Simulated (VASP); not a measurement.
# Ba (Fm-3m) in VASP: further runs

Runs on Ba. Level: PBEsol. Tasks: single point, relaxation of cell and atoms.

All numbers are computed with VASP 6.6.1; they aren't measurements. Logs are shortened: lines on timing, memory, paths and dates and some standing lists are left out, and cuts for length are marked.

## (1) The cell of the first run

The structure is cubic, space group Fm-3m (No. 225). Conventional cell: a = 6.465 Å, b = 6.465 Å, c = 6.465 Å, α = 90.00°, β = 90.00°, γ = 90.00°.

This isn't the form of Ba at room conditions, which is bcc.

## (2) Single point, PBEsol

The input, INCAR:

```
SYSTEM = Ba
  PREC = Accurate
  ENCUT = 500
  EDIFF = 1E-6
  ISMEAR = 0
  SIGMA = 0.1
  LREAL = .FALSE.
  LASPH = .TRUE.
  NELM = 120
  ALGO = Normal
  ISIF = 2
  LWAVE = .FALSE.
  LCHARG = .FALSE.
  GGA = PS
  NBANDS = 11
  GGA_COMPAT = .FALSE.
```

The input, KPOINTS:

```
Automatic mesh
0
G
  6 6 6
  0 0 0
```

The input, POSCAR:

```
Ba
1.0
    0.0000000000      3.2326650028      3.2326650028
    3.2326650028      0.0000000000      3.2326650028
    3.2326650028      3.2326650028      0.0000000000
Ba
1
Direct
    0.0000000000      0.0000000000      0.0000000000
```

Potentials or basis: VASP PAW PBE potentials, release 64 (Ba_sv).

Launch:

```
$ cat potpaw_PBE.64/Ba_sv/POTCAR > POTCAR
$ mpirun -np 1 vasp_std > vasp.out
```

OUTCAR:

```text
SYSTEM = Ba
   PREC = Accurate
   ENCUT = 500
   EDIFF = 1E-6
   ISMEAR = 0
   LREAL = .FALSE.
   LASPH = .TRUE.
   NELM = 120
   ISIF = 2
   GGA = PS

 ion  position               nearest neighbor table
   1  0.000  0.000  0.000-

  LATTYP: Found a face centered cubic cell.
 ALAT       =     6.4653300056

  Lattice vectors:

 A1 = (   0.0000000000,   3.2326650028,   3.2326650028)
 A2 = (   3.2326650028,   0.0000000000,   3.2326650028)
 A3 = (   3.2326650028,   3.2326650028,   0.0000000000)

Analysis of symmetry for initial positions (statically):
=====================================================================
 Subroutine PRICEL returns:
 Original cell was already a primitive cell.

 Routine SETGRP: Setting up the symmetry group for a
 face centered cubic supercell.

 Subroutine GETGRP returns: Found 48 space group operations
 (whereof 48 operations were pure point group operations)
 out of a pool of 48 trial point group operations.

The static configuration has the point symmetry O_h .

Analysis of symmetry for dynamics (positions and initial velocities):
=====================================================================
 Subroutine PRICEL returns:
 Original cell was already a primitive cell.

 Routine SETGRP: Setting up the symmetry group for a
 face centered cubic supercell.

 Subroutine GETGRP returns: Found 48 space group operations
 (whereof 48 operations were pure point group operations)
 out of a pool of 48 trial point group operations.

The dynamic configuration has the point symmetry O_h .

 Subroutine INISYM returns: Found 48 space group operations
 (whereof 48 operations are pure point group operations),
 and found     1 'primitive' translations

----------------------------------------------------------------------------------------

                                     Primitive cell

  volume of cell :      67.5635

  direct lattice vectors                    reciprocal lattice vectors
     0.000000000  3.232665003  3.232665003    -0.154671146  0.154671146  0.154671146
     3.232665003  0.000000000  3.232665003     0.154671146 -0.154671146  0.154671146
     3.232665003  3.232665003  0.000000000     0.154671146  0.154671146 -0.154671146

  length of vectors
     4.571678690  4.571678690  4.571678690     0.267898283  0.267898283  0.267898283

  position of ions in fractional coordinates (direct lattice)
     0.000000000  0.000000000  0.000000000

  ion indices of the primitive-cell ions
   primitive index   ion index
                 1           1

----------------------------------------------------------------------------------------

 KPOINTS: Automatic mesh

Automatic generation of k-mesh.
 Grid dimensions read from file:
 generate k-points for:    6    6    6

 Generating k-lattice:

  Cartesian coordinates                     Fractional coordinates (reciprocal lattice)
    -0.025778524  0.025778524  0.025778524     0.166666667  0.000000000  0.000000000
     0.025778524 -0.025778524  0.025778524     0.000000000  0.166666667  0.000000000
     0.025778524  0.025778524 -0.025778524     0.000000000  0.000000000  0.166666667

  Length of vectors
     0.044649714  0.044649714  0.044649714

  Shift w.r.t. Gamma in fractional coordinates (k-lattice)
     0.000000000  0.000000000  0.000000000

 Subroutine IBZKPT returns following result:
 ===========================================

 Found     16 irreducible k-points:

 Following reciprocal coordinates:
            Coordinates               Weight
  0.000000  0.000000  0.000000      1.000000
  0.166667  0.000000  0.000000      8.000000
  0.333333  0.000000  0.000000      8.000000
  0.500000  0.000000  0.000000      4.000000
  0.166667  0.166667  0.000000      6.000000
  0.333333  0.166667  0.000000     24.000000
[... 8 lines left out ...]
 -0.333333  0.333333  0.166667     24.000000
 -0.333333  0.500000  0.166667     12.000000
   k-points           NKPTS =     16   k-points in BZ     NKDIM =     16   number of bands    NBANDS=     11
   number of dos      NEDOS =    301   number of ions     NIONS =      1
   total plane-waves  NPLWV =  46656
   dimension x,y,z NGX =    36 NGY =   36 NGZ =   36
   dimension x,y,z NGXF=    72 NGYF=   72 NGZF=   72
   ions per type =               1
   NGX,Y,Z   is equivalent  to a cutoff of  13.09, 13.09, 13.09 a.u.
   NGXF,Y,Z  is equivalent  to a cutoff of  26.18, 26.18, 26.18 a.u.
 SYSTEM =  Ba
   PREC   = accura    normal or accurate (medium, high low for compatibility)
   ISTART =      0    job   : 0-new  1-cont  2-samecut
   ICHARG =      2    charge: 1-file 2-atom 10-const
   ISPIN  =      1    spin polarized calculation?
   LNONCOLLINEAR =      F non collinear calculations
   LSORBIT =      F    spin-orbit coupling
   LASPH  =      T    aspherical Exc in radial PAW
   ENCUT  =  500.0 eV  36.75 Ry    6.06 a.u.   8.34  8.34  8.34*2*pi/ulx,y,z
   NELM   =    120;   NELMIN=  2; NELMDL= -5     # of ELM steps
   EDIFF  = 0.1E-05   stopping-criterion for ELM
   LREAL  =      F    real-space projection
   EDIFFG = 0.1E-04   stopping-criterion for IOM
   NSW    =      0    number of steps for IOM
   IBRION =     -1    ionic relax: 0-MD 1-quasi-New 2-CG
   NFREE  =      0    steps in history (QN), initial steepest desc. (CG)
   ISIF   =      2    stress and relaxation
   ISYM   =      2    0-nonsym 1-usesym 2-fastsym
   POTIM  = 0.5000    time-step for ionic-motion
   TEBEG  =    0.0;   TEEND  =   0.0 temperature during run
   PSTRESS=    0.0 pullay stress
   NELECT =      10.0000    total number of electrons
   NUPDOWN=      -1.0000    fix difference up-down
   EMIN   =  10.00;   EMAX   =-10.00  energy-range for DOS
   EFERMI =   0.00;   METHOD = LEGACY
   ISMEAR =     0;   SIGMA  =   0.10  broadening in eV -4-tet -1-fermi 0-gaus
   EFERMI_NEDOS =   21; number of points for ismear=-14 and -15
   IALGO  =     38    algorithm
   IMIX   =      4    mixing-type and parameters
     AMIX     =   0.40;   BMIX     =  1.00
     AMIX_MAG =   1.60;   BMIX_MAG =  1.00
  volume/ion in A,a.u.               =      67.56       455.94
  Fermi-wavevector in a.u.,A,eV,Ry     =   0.865973  1.636451 10.203124  0.749908
  Thomas-Fermi vector in A             =   1.984294
   LORBIT       =      0    0 simple, 1 ext, 2 COOP (PROOUT), +10 PAW based schemes
   GGA     = PS    functional components
   LHFCALC =     F    Hartree Fock is set to
   AEXX    =    0.0000 exact exchange contribution
   IVDW    =     0    specifies the selected vdW correction
   LEPSILON=     F    determine dielectric tensor
   LRPA    =     F    only Hartree local field effects (RPA)
 non-spin polarized calculation
 Gauss-broadening in eV      SIGMA  =   0.10
  energy-cutoff  :      500.00
  volume of cell :       67.56
 maximum number of plane-waves:      1736
 NGX is ok and might be reduce to    36

 number of electron      10.0000000 magnetization

 Free energy of the ion-electron system (eV)
  ---------------------------------------------------
  ext. energy  EPLUGINS =         0.00000000
  ---------------------------------------------------
  free energy    TOTEN  =        -2.08981644 eV

  energy without entropy =       -2.06910667  energy(sigma->0) =       -2.07946156

 E-fermi :   1.4334     XC(G=0):  -7.2793

 val. band max:        1.3800300900   @ k =  -0.3333   0.3333   0.0000
 cond. band min:       1.4578370399   @ k =  -0.3333   0.3333   0.1667
 fundamental gap:      0.0778069499
 Fermi energy:         1.4333942982

 k-point     1 :       0.0000    0.0000    0.0000
  band No.  band energies     occupation
      1     -27.6328      2.00000
      2     -12.6040      2.00000
      3     -12.6040      2.00000
      4     -12.6040      2.00000
      5      -1.4135      2.00000
      6       3.0483      0.00000
      7       3.0483      0.00000
      8       3.0483      0.00000
      9       4.5003      0.00000
     10       4.5003      0.00000
     11       7.1955      0.00000

 k-point     2 :       0.1667    0.0000    0.0000
  band No.  band energies     occupation
      1     -27.6255      2.00000
      2     -12.7008      2.00000
      3     -12.6165      2.00000
      4     -12.6165      2.00000
      5      -0.9779      2.00000
      6       2.5950      0.00000
      7       3.2124      0.00000
      8       3.2124      0.00000
      9       4.3257      0.00000
     10       4.3257      0.00000
     11       7.7976      0.00000

 k-point     3 :       0.3333    0.0000    0.0000
  band No.  band energies     occupation
      1     -27.6107      2.00000
      2     -12.8855      2.00000
      3     -12.6413      2.00000
      4     -12.6413      2.00000
      5      -0.0312      2.00000
      6       2.1372      0.00000
      7       3.0861      0.00000
      8       3.0861      0.00000
      9       4.8723      0.00000
     10       4.8723      0.00000
     11       6.8981      0.00000

 k-point     4 :       0.5000    0.0000    0.0000
  band No.  band energies     occupation
      1     -27.6034      2.00000
      2     -12.9739      2.00000
      3     -12.6535      2.00000
      4     -12.6535      2.00000
      5       0.4065      2.00000
      6       2.2329      0.00000
      7       2.9179      0.00000
      8       2.9179      0.00000
      9       5.6055      0.00000
     10       5.6055      0.00000
     11       6.8929      0.00000
[... 127 lines left out ...]
 k-point    14 :       0.5000    0.3333    0.1667
  band No.  band energies     occupation
      1     -27.6010      2.00000
      2     -12.8808      2.00000
      3     -12.7543      2.00000
      4     -12.6860      2.00000
      5       0.7888      2.00000
      6       1.7926      0.00000
      7       2.1774      0.00000
      8       3.9309      0.00000
      9       4.5809      0.00000
     10       6.0131      0.00000
     11       7.2158      0.00000

 k-point    15 :      -0.3333    0.3333    0.1667
  band No.  band energies     occupation
      1     -27.5961      2.00000
      2     -12.8913      2.00000
      3     -12.7991      2.00000
      4     -12.7069      2.00000
      5       1.4578      0.72959
      6       1.5000      0.34649
      7       2.1845      0.00000
      8       3.6619      0.00000
      9       5.1290      0.00000
     10       6.3294      0.00000
     11       6.4033      0.00000

 k-point    16 :      -0.3333    0.5000    0.1667
  band No.  band energies     occupation
      1     -27.5936      2.00000
      2     -12.8989      2.00000
      3     -12.7922      2.00000
      4     -12.7411      2.00000
      5       1.0741      2.00000
      6       1.5911      0.02569
      7       2.4919      0.00000
      8       3.9045      0.00000
      9       5.9442      0.00000
     10       6.4914      0.00000
     11       6.6291      0.00000

------------------------ aborting loop because EDIFF is reached ----------------------------------------

  FORCE on cell =-STRESS in cart. coord.  units (eV):
  Direction    XX          YY          ZZ          XY          YZ          ZX
  --------------------------------------------------------------------------------------
  -------------------------------------------------------------------------------------
  Total       -0.4175285     -0.4175285     -0.4175285     -0.0000000     -0.0000000      0.0000000
  in kB       -9.9011273     -9.9011273     -9.9011273     -0.0000000     -0.0000000      0.0000000
  external PRESSURE =      -9.9011273 kB  Pullay stress =       0.0000000 kB

 VOLUME and BASIS-vectors are now :
 -----------------------------------------------------------------------------
  energy-cutoff  :      500.00
  volume of cell :       67.56
      direct lattice vectors                 reciprocal lattice vectors
     0.000000000  3.232665003  3.232665003    -0.154671146  0.154671146  0.154671146
     3.232665003  0.000000000  3.232665003     0.154671146 -0.154671146  0.154671146
     3.232665003  3.232665003  0.000000000     0.154671146  0.154671146 -0.154671146

 POSITION                                       TOTAL-FORCE (eV/Angst)
 -----------------------------------------------------------------------------------
      0.00000      0.00000      0.00000        -0.000000      0.000000      0.000000
 -----------------------------------------------------------------------------------
    total drift:                                0.000000      0.000000      0.000000

  FREE ENERGIE OF THE ION-ELECTRON SYSTEM (eV)
  ---------------------------------------------------
  free  energy   TOTEN  =        -2.0898164404 eV

  energy  without entropy=       -2.0691066742  energy(sigma->0) =       -2.07946156
```

Wall time 20 s (1 thread of Intel Xeon (Emerald Rapids), shared host); peak memory 0.2 GiB.

What came out:

```
Free energy            : -2.0898 eV
Pressure               : -1.0 GPa
Band gap on the k mesh : zero (bands 5 and 6 overlap by 0.22 eV)
```

Levels at points of the mesh, in eV from the Fermi level:
| k point | band 3 | band 4 | band 5 | band 6 | band 7 | band 8 |
| --- | --- | --- | --- | --- | --- | --- |
| (0.00, 0.00, 0.00) | -14.04 | -14.04 | -2.85 | 1.61 | 1.61 | 1.61 |
| (0.50, 0.00, 0.00) | -14.09 | -14.09 | -1.03 | 0.80 | 1.48 | 1.48 |
| (0.50, 0.50, 0.00) | -14.17 | -14.17 | -0.82 | -0.20 | 1.73 | 4.19 |

Caveat: the PAW data sets were made with another functional, which shifts forces and pressure a little; spin-orbit coupling is left out, which moves the levels of the heavy elements.

## (3) Single point, PBEsol

This run uses another cell than the first one, of 58.52 Å³/atom.

The input, INCAR:

```
PREC = Accurate ; ENCUT = 500
EDIFF = 1E-6 ; ISMEAR = 0
SIGMA = 0.1 ; LREAL = F
LASPH = T ; NELM = 120
ALGO = Normal ; ISIF = 2
LWAVE = F ; LCHARG = F
GGA = PS ; NBANDS = 11
GGA_COMPAT = F
```

The input, KPOINTS:

```
Automatic mesh
0
Gamma
  12 12 12
```

The input, POSCAR:

```
Ba
1.0
    0.0000000000      3.0814481990      3.0814481990
    3.0814481990      0.0000000000      3.0814481990
    3.0814481990      3.0814481990      0.0000000000
Ba
1
Direct
    0.0000000000      0.0000000000      0.0000000000
```

Potentials or basis: VASP PAW PBE potentials, release 64 (Ba_sv).

Launch:

```
$ cat potpaw_PBE.64/Ba_sv/POTCAR > POTCAR
$ mpirun -np 1 vasp_std > vasp.out
```

It took 18 s on 1 thread of Intel Xeon 8481C, shared host; peak memory 0.2 GiB.

Results (log left out):

| Quantity | Value |
| --- | --- |
| Free energy | -2.1356 eV |
| Pressure | 0.1 GPa |
| Band gap on the k mesh | zero (bands 5 and 6 overlap by 0.41 eV) |

Levels at points of the mesh, in eV from the Fermi level:
```
           k point  band 2  band 3  band 4  band 5  band 6  band 7  band 8  band 9
(0.00, 0.00, 0.00)  -13.63  -13.63  -13.63   -2.84    1.84    1.84    1.84    3.56
(0.50, 0.00, 0.00)  -14.23  -13.71  -13.71   -1.01    1.29    1.68    1.68    4.88
(0.50, 0.50, 0.00)  -14.19  -13.84  -13.84   -0.91   -0.26    2.37    4.91    5.29
```

Caveat: the PAW data sets were made with another functional, which shifts forces and pressure a little; spin-orbit coupling is left out, which moves the levels of the heavy elements.

## (4) Relaxation of cell and atoms, PBEsol

The input, INCAR:

```
SYSTEM = Ba
  ALGO = Normal
  EDIFF = 1E-7
  EDIFFG = -0.005
  ENCUT = 500
  GGA = PS
  GGA_COMPAT = .FALSE.
  IBRION = 2
  ISIF = 3
  ISMEAR = 0
  LASPH = .TRUE.
  LCHARG = .FALSE.
  LREAL = .FALSE.
  LWAVE = .FALSE.
  NELM = 120
  NELMIN = 4
  NSW = 100
  PREC = Accurate
  SIGMA = 0.1
```

The input, KPOINTS:

```
k-points
0
G
  12 12 12
  0 0 0
```

The input, POSCAR:

```
Ba
1.0
    0.0000000000      3.2326650028      3.2326650028
    3.2326650028      0.0000000000      3.2326650028
    3.2326650028      3.2326650028      0.0000000000
Ba
1
Direct
    0.0000000000      0.0000000000      0.0000000000
```

Launch:

```
$ cat potpaw_PBE.64/Ba_sv/POTCAR > POTCAR
$ mpirun -np 1 vasp_std > vasp.out
```

Run time: 2.1 min. Hardware: 1 thread of Intel Xeon 8481C, shared host; peak memory 0.23 GiB.

It converged, with:

| Quantity | Value |
| --- | --- |
| Free energy | -2.1358 eV |
| Relaxed volume | 59.03 Å³/atom |
| Relaxed cell | a = 4.371 Å, b = 4.371 Å, c = 4.371 Å, α = 60.00°, β = 60.00°, γ = 60.00° |
| Space group after relaxing (to 0.1 Å) | Fm-3m (No. 225) |
| Energy gained by relaxing | 28.5 meV/atom |
| Ionic steps | 4 |
| Pressure after relaxing | 0.0 GPa |
| Band gap on the k mesh | zero (bands 5 and 6 overlap by 0.40 eV) |

The path:
```csv
step,energy change (eV),largest force (eV/Å),pressure (GPa),volume (Å³)
1,0.0000,0.0000,-0.99,67.56
2,-0.0200,0.0000,-0.59,63.55
3,-0.0282,0.0000,-0.11,59.82
4,-0.0285,0.0000,0.00,59.03
```

Final structure:
```
Ba
1.0
     0.00000    3.09045    3.09045
     3.09045    0.00000    3.09045
     3.09045    3.09045    0.00000
Ba
1
Direct
  0.00000 0.00000 0.00000
```

Levels at points of the mesh, in eV from the Fermi level:
| k point | band 2 | band 3 | band 4 | band 5 | band 6 | band 7 | band 8 | band 9 |
| --- | --- | --- | --- | --- | --- | --- | --- | --- |
| (0.00, 0.00, 0.00) | -13.66 | -13.66 | -13.66 | -2.84 | 1.83 | 1.83 | 1.83 | 3.53 |
| (0.50, 0.00, 0.00) | -14.23 | -13.73 | -13.73 | -1.01 | 1.26 | 1.67 | 1.67 | 4.84 |
| (0.50, 0.50, 0.00) | -14.19 | -13.86 | -13.86 | -0.90 | -0.25 | 2.33 | 4.86 | 5.24 |

Caveat: the PAW data sets were made with another functional, which shifts forces and pressure a little; spin-orbit coupling is left out, which moves the levels of the heavy elements.

## (5) Summary

| task | cell | k mesh | gap on the mesh (eV) | pressure (GPa) |
| --- | --- | --- | --- | --- |
| single point | a = 4.572 Å, angles 60.0°, 1 atom | 6 × 6 × 6 | none | -1.0 |
| single point | a = 4.358 Å, angles 60.0°, 1 atom | 12 × 12 × 12 | none | 0.1 |
| relaxation of cell and atoms | relaxed from a = 4.572 Å, angles 60.0°, 1 atom | 12 × 12 × 12 | none | 0.0 |

Alike in all rows: level PBEsol; potentials or basis VASP PAW PBE potentials, release 64 (Ba_sv); no spin polarisation; cutoff (eV) 500; smearing gaussian 0.1 eV.

Caveats: the PAW data sets were made with another functional, which shifts forces and pressure a little; spin-orbit coupling is left out, which moves the levels of the heavy elements.

Absolute energies hang on the potentials; compare differences alone.

The gap in the log of VASP goes by the Fermi energy; the results here count the filled bands.